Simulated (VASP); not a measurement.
# BPF2 in VASP: single point with PBE+D3(BJ)

Aim: the single point of BPF2 with PBE+D3(BJ).

All numbers are computed with VASP 6.6.1; they aren't measurements. Logs are shortened: lines on timing, memory, paths and dates and some standing lists are left out, and cuts for length are marked.

### Step 1. The cell of the first run

The cell holds a slab with vacuum, 4 atoms: a = 3.345 Å, b = 3.296 Å, c = 32.000 Å, α = 90.00°, β = 90.00°, γ = 120.49°.

### Step 2. Single point, PBE+D3(BJ) (strain along x +0.020, then relaxed in part)

File INCAR:

```
ALGO = Normal
DIPOL = 0.5 0.5 0.498
EDIFF = 1E-6
ENCUT = 1010
GGA = PE
GGA_COMPAT = False
IDIPOL = 3
ISIF = 2
ISMEAR = 0
IVDW = 12
LASPH = True
LCHARG = False
LDIPOL = True
LREAL = False
LWAVE = False
NBANDS = 19
NELM = 120
NELMDL = -8
PREC = Accurate
SIGMA = 0.02
```

File KPOINTS:

```
k-points
0
Gamma
  9 9 1
```

File POSCAR:

```
BPF2
1.0
    3.3451586128      0.0000000000      0.0000000000
   -1.6725793064      2.8401885670      0.0000000000
    0.0000000000      0.0000000000     32.0000000000
B P F
1 1 2
Direct
    0.3333364880      0.6666729759      0.5096659351
    0.6678557778      0.3357115556      0.4901982165
    0.3318675295      0.6637350591      0.5529296978
    0.6669402047      0.3338804094      0.4400186506
```

Potentials or basis: VASP PAW PBE potentials, release 64 (B_h, P, F_h).

Command:

```console
> cat potpaw_PBE.64/B_h/POTCAR potpaw_PBE.64/P/POTCAR potpaw_PBE.64/F_h/POTCAR > POTCAR
> mpirun -np 1 vasp_std > vasp.out
```

OUTCAR:

```text
EDIFF = 1E-6
   ENCUT = 1010
   GGA = PE
   ISIF = 2
   ISMEAR = 0
   IVDW = 12
   LASPH = True
   LREAL = False
   NELM = 120
   NELMDL = -8
   PREC = Accurate
 IVDW          = 12

 ion  position               nearest neighbor table
   1  0.333  0.667  0.510-   3 1.38   2 2.00   2 2.02   2 2.02
   2  0.668  0.336  0.490-   4 1.61   1 2.00   1 2.02   1 2.02
   3  0.332  0.664  0.553-   1 1.38
   4  0.667  0.334  0.440-   2 1.61

  Warning from LATTYP: Monoclinic adjustment (A1->A3, A2->A1, A3->A2)!
  LATTYP: Found a base centered orthorhombic cell.
 ALAT       =     3.3451586128
 B/A-ratio  =     1.6980890270
 C/A-ratio  =     9.5660635874

  Lattice vectors:

 A1 = (   1.6725793064,  -2.8401885670,   0.0000000000)
 A2 = (   1.6725793064,   2.8401885670,   0.0000000000)
 A3 = (   0.0000000000,   0.0000000000,  32.0000000000)

Analysis of symmetry for initial positions (statically):
=====================================================================
 Subroutine PRICEL returns:
 Original cell was already a primitive cell.

 Routine SETGRP: Setting up the symmetry group for a
 base centered orthorhombic supercell.

 Subroutine GETGRP returns: Found  2 space group operations
 (whereof  2 operations were pure point group operations)
 out of a pool of  8 trial point group operations.

The static configuration has the point symmetry C_1h.

Analysis of symmetry for dynamics (positions and initial velocities):
=====================================================================
 Subroutine PRICEL returns:
 Original cell was already a primitive cell.

 Routine SETGRP: Setting up the symmetry group for a
 base centered orthorhombic supercell.

 Subroutine GETGRP returns: Found  2 space group operations
 (whereof  2 operations were pure point group operations)
 out of a pool of  8 trial point group operations.

The dynamic configuration has the point symmetry C_1h.

 Subroutine INISYM returns: Found  2 space group operations
 (whereof  2 operations are pure point group operations),
 and found     1 'primitive' translations

----------------------------------------------------------------------------------------

                                     Primitive cell

  volume of cell :     304.0282

  direct lattice vectors                    reciprocal lattice vectors
     3.345158613  0.000000000  0.000000000     0.298939487  0.176044649  0.000000000
    -1.672579306  2.840188567  0.000000000     0.000000000  0.352089298  0.000000000
     0.000000000  0.000000000 32.000000000     0.000000000  0.000000000  0.031250000

  length of vectors
     3.345158613  3.296087473 32.000000000     0.346924394  0.352089298  0.031250000

  position of ions in fractional coordinates (direct lattice)
     0.333336488  0.666672976  0.509665935
     0.667855778  0.335711556  0.490198216
     0.331867530  0.663735059  0.552929698
     0.666940205  0.333880409  0.440018651

  ion indices of the primitive-cell ions
   primitive index   ion index
                 1           1
                 2           2
                 3           3
                 4           4

----------------------------------------------------------------------------------------

 KPOINTS: k-points

Automatic generation of k-mesh.
 Grid dimensions read from file:
 generate k-points for:    9    9    1

 Generating k-lattice:

  Cartesian coordinates                     Fractional coordinates (reciprocal lattice)
     0.033215499  0.019560517  0.000000000     0.111111111 -0.000000000  0.000000000
     0.000000000  0.039121033  0.000000000     0.000000000  0.111111111  0.000000000
     0.000000000  0.000000000  0.031250000     0.000000000  0.000000000  1.000000000

  Length of vectors
     0.038547155  0.039121033  0.031250000

  Shift w.r.t. Gamma in fractional coordinates (k-lattice)
     0.000000000  0.000000000  0.000000000

 Subroutine IBZKPT returns following result:
 ===========================================

 Found     25 irreducible k-points:

 Following reciprocal coordinates:
            Coordinates               Weight
  0.000000  0.000000  0.000000      1.000000
  0.111111  0.000000  0.000000      4.000000
  0.222222  0.000000  0.000000      4.000000
  0.333333  0.000000  0.000000      4.000000
  0.444444  0.000000  0.000000      4.000000
  0.000000  0.111111  0.000000      2.000000
[... 16 lines left out ...]
  0.333333  0.333333  0.000000      2.000000
  0.000000  0.444444  0.000000      2.000000
   k-points           NKPTS =     25   k-points in BZ     NKDIM =     25   number of bands    NBANDS=     19
   number of dos      NEDOS =    301   number of ions     NIONS =      4
   total plane-waves  NPLWV = 435456
   dimension x,y,z NGX =    36 NGY =   36 NGZ =  336
   dimension x,y,z NGXF=    72 NGYF=   72 NGZF=  672
   ions per type =               1   1   2
   NGX,Y,Z   is equivalent  to a cutoff of  17.89, 18.16, 17.46 a.u.
   NGXF,Y,Z  is equivalent  to a cutoff of  35.78, 36.31, 34.91 a.u.
 SYSTEM =  unknown system
   PREC   = accura    normal or accurate (medium, high low for compatibility)
   ISTART =      0    job   : 0-new  1-cont  2-samecut
   ICHARG =      2    charge: 1-file 2-atom 10-const
   ISPIN  =      1    spin polarized calculation?
   LNONCOLLINEAR =      F non collinear calculations
   LSORBIT =      F    spin-orbit coupling
   LASPH  =      T    aspherical Exc in radial PAW
   ENCUT  = 1010.0 eV  74.23 Ry    8.62 a.u.   8.67  8.54 82.92*2*pi/ulx,y,z
   NELM   =    120;   NELMIN=  2; NELMDL= -8     # of ELM steps
   EDIFF  = 0.1E-05   stopping-criterion for ELM
   LREAL  =      F    real-space projection
   EDIFFG = 0.1E-04   stopping-criterion for IOM
   NSW    =      0    number of steps for IOM
   IBRION =     -1    ionic relax: 0-MD 1-quasi-New 2-CG
   NFREE  =      0    steps in history (QN), initial steepest desc. (CG)
   ISIF   =      2    stress and relaxation
   ISYM   =      2    0-nonsym 1-usesym 2-fastsym
   POTIM  = 0.5000    time-step for ionic-motion
   TEBEG  =    0.0;   TEEND  =   0.0 temperature during run
   PSTRESS=    0.0 pullay stress
   NELECT =      22.0000    total number of electrons
   NUPDOWN=      -1.0000    fix difference up-down
   EMIN   =  10.00;   EMAX   =-10.00  energy-range for DOS
   EFERMI =   0.00;   METHOD = LEGACY
   ISMEAR =     0;   SIGMA  =   0.02  broadening in eV -4-tet -1-fermi 0-gaus
   EFERMI_NEDOS =   21; number of points for ismear=-14 and -15
   IALGO  =     38    algorithm
   IMIX   =      4    mixing-type and parameters
     AMIX     =   0.40;   BMIX     =  1.00
     AMIX_MAG =   1.60;   BMIX_MAG =  1.00
  volume/ion in A,a.u.               =      76.01       512.92
  Fermi-wavevector in a.u.,A,eV,Ry     =   0.682199  1.289169  6.332091  0.465396
  Thomas-Fermi vector in A             =   1.761203
   LORBIT       =      0    0 simple, 1 ext, 2 COOP (PROOUT), +10 PAW based schemes
   GGA     = PE    functional components
   LHFCALC =     F    Hartree Fock is set to
   AEXX    =    0.0000 exact exchange contribution
   IVDW    =    12    specifies the selected vdW correction
   LEPSILON=     F    determine dielectric tensor
   LRPA    =     F    only Hartree local field effects (RPA)
 non-spin polarized calculation
 Gauss-broadening in eV      SIGMA  =   0.02
  energy-cutoff  :     1010.00
  volume of cell :      304.03
 maximum number of plane-waves:     22261
   NGX = 17   NGY = 17   NGZ =165

 dipolmoment           0.000000      0.000000     -0.000008 electrons x Angstroem

 number of electron      22.0000002 magnetization

 dipolmoment           0.000000      0.000000      0.055370 electrons x Angstroem

 Free energy of the ion-electron system (eV)
  ---------------------------------------------------
  ext. energy  EPLUGINS =         0.00000000
  ---------------------------------------------------
  free energy    TOTEN  =       -22.23325099 eV

  energy without entropy =      -22.23325099  energy(sigma->0) =      -22.23325099

 E-fermi :  -4.9523     XC(G=0):  -1.8731

 val. band max:       -5.0508189735   @ k =   0.0000   0.0000   0.0000
 cond. band min:      -4.1365350394   @ k =   0.0000   0.0000   0.0000
 fundamental gap:      0.9142839341
 Fermi energy:        -4.9522533812

 k-point     1 :       0.0000    0.0000    0.0000
  band No.  band energies     occupation
      1     -30.6063      2.00000
      2     -29.3457      2.00000
      3     -17.9759      2.00000
      4     -13.1689      2.00000
      5     -11.2464      2.00000
      6     -10.6820      2.00000
[... 11 lines left out ...]
     18       1.7592      0.00000
     19       2.1272      0.00000

 k-point     2 :       0.1111    0.0000    0.0000
  band No.  band energies     occupation
      1     -30.5941      2.00000
      2     -29.3328      2.00000
      3     -17.8406      2.00000
      4     -13.1520      2.00000
      5     -11.3065      2.00000
      6     -10.8307      2.00000
[... 11 lines left out ...]
     18       1.9715      0.00000
     19       2.3277      0.00000

 k-point     3 :       0.2222    0.0000    0.0000
  band No.  band energies     occupation
      1     -30.5630      2.00000
      2     -29.2997      2.00000
      3     -17.4480      2.00000
      4     -13.1267      2.00000
      5     -11.5203      2.00000
      6     -11.2692      2.00000
[... 11 lines left out ...]
     18       2.8294      0.00000
     19       2.9474      0.00000

 k-point     4 :       0.3333    0.0000    0.0000
  band No.  band energies     occupation
      1     -30.5274      2.00000
      2     -29.2618      2.00000
      3     -16.8578      2.00000
      4     -13.2136      2.00000
      5     -12.1025      2.00000
      6     -11.5546      2.00000
[... 407 lines left out ...]
     18       5.6007      0.00000
     19       5.7385      0.00000

 k-point    23 :       0.3333    0.3333    0.0000
  band No.  band energies     occupation
      1     -30.4851      2.00000
      2     -29.2168      2.00000
      3     -15.8168      2.00000
      4     -13.4125      2.00000
      5     -12.1881      2.00000
      6     -12.1750      2.00000
[... 11 lines left out ...]
     18       6.1536      0.00000
     19       6.2927      0.00000

 k-point    24 :       0.0000    0.4444    0.0000
  band No.  band energies     occupation
      1     -30.4971      2.00000
      2     -29.2301      2.00000
      3     -16.2021      2.00000
      4     -13.5662      2.00000
      5     -12.4287      2.00000
      6     -11.6766      2.00000
[... 11 lines left out ...]
     18       5.1427      0.00000
     19       5.5669      0.00000

 [... further k-points ...]

------------------------ aborting loop because EDIFF is reached ----------------------------------------

 vacuum level on the upper side and lower side of the slab       (xc-potential included)         0.514        -0.528

 Edisp (eV)   -0.38628

 E8    (eV) :    -0.1378

  FORCE on cell =-STRESS in cart. coord.  units (eV):
  Direction    XX          YY          ZZ          XY          YZ          ZX
  --------------------------------------------------------------------------------------
  -------------------------------------------------------------------------------------
  Total      -1.05906    -0.18956    -0.15223     0.00000     0.00005     0.00000
  in kB      -5.58106    -0.99893    -0.80221     0.00000     0.00029     0.00000
  external pressure =       -2.46 kB  Pullay stress =        0.00 kB

 VOLUME and BASIS-vectors are now :
 -----------------------------------------------------------------------------
  energy-cutoff  :     1010.00
  volume of cell :      304.03
      direct lattice vectors                 reciprocal lattice vectors
     3.345158613  0.000000000  0.000000000     0.298939487  0.176044649  0.000000000
    -1.672579306  2.840188567  0.000000000     0.000000000  0.352089298  0.000000000
     0.000000000  0.000000000 32.000000000     0.000000000  0.000000000  0.031250000

 POSITION                                       TOTAL-FORCE (eV/Angst)
 -----------------------------------------------------------------------------------
      0.00000      1.89348     16.30931        -0.000000      0.004589      0.001295
      1.67258      0.95348     15.68634         0.000000     -0.001376     -0.091857
     -0.00000      1.88513     17.69375         0.000000     -0.002216      0.006018
      1.67258      0.94828     14.08060         0.000000     -0.000998      0.084544
 -----------------------------------------------------------------------------------
    total drift:                                0.000000      0.000078     -0.000726

  FREE ENERGIE OF THE ION-ELECTRON SYSTEM (eV)
  ---------------------------------------------------
  free  energy   TOTEN  =       -22.6195340468 eV

  energy  without entropy=      -22.6195340468  energy(sigma->0) =      -22.61953405

 vacuum level on the upper side and lower side of the slab         2.183         1.130
```

It took 22 min on 1 thread of Intel Xeon Platinum 8375C at 2.90GHz (Ice Lake), shared host; peak memory 1 GiB.

Results:

* Free energy: -22.6195 eV
* Largest force: 0.092 eV/Å
* Band gap on the k mesh: 0.91 eV
* Dispersion energy per atom: -0.097 eV

Forces on the atoms (eV/Å):
```
B    0.000  0.005  0.001
P    0.000 -0.001 -0.092
F    0.000 -0.002  0.006
F    0.000 -0.001  0.085
```

Levels at points of the mesh, in eV from the valence-band top:
```
           k point  band 8  band 9  band 10  band 11  band 12  band 13  band 14  band 15
(0.00, 0.00, 0.00)   -4.62   -4.58    -0.12     0.00     0.91     4.64     4.79     5.55
```

Caveat: the cell differs from its parent crystal (strain along x +0.020, then relaxed in part).
